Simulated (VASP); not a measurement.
Here is a VASP 6.6.1 calculation.

Contents of INCAR:

```
SYSTEM = Cu
PREC = Accurate
ENCUT = 600
EDIFF = 1E-6
ISMEAR = 0
SIGMA = 0.1
LREAL = .False.
LASPH = .True.
NELM = 120
ALGO = Normal
ISIF = 2
LWAVE = .False.
LCHARG = .False.
GGA = PE
NBANDS = 12
GGA_COMPAT = .False.
```

KPOINTS

```
regular mesh
0
Gamma
  20 20 20
  0 0 0
```

POSCAR

```
Cu
1.0
    0.0000000000      1.8144668028      1.8144668028
    1.8144668028      0.0000000000      1.8144668028
    1.8144668028      1.8144668028      0.0000000000
Cu
1
Direct
    0.0000000000      0.0000000000      0.0000000000
```

Potentials or basis: VASP PAW PBE potentials, release 64 (Cu).

Run with:

```console
$ cat potpaw_PBE.64/Cu/POTCAR > POTCAR
$ mpirun -np 1 vasp_std > vasp.out
```

Question: Estimate the pressure.

Answer: 0.7 GPa.

Question: Estimate the band gap on the k mesh.

Answer: Zero (an odd number of electrons rules out a gap without spin polarisation).

Run time: the PBE single point behind this took 23 s (wall time) on one MPI rank of Intel Xeon 8481C. The host was shared with other jobs.
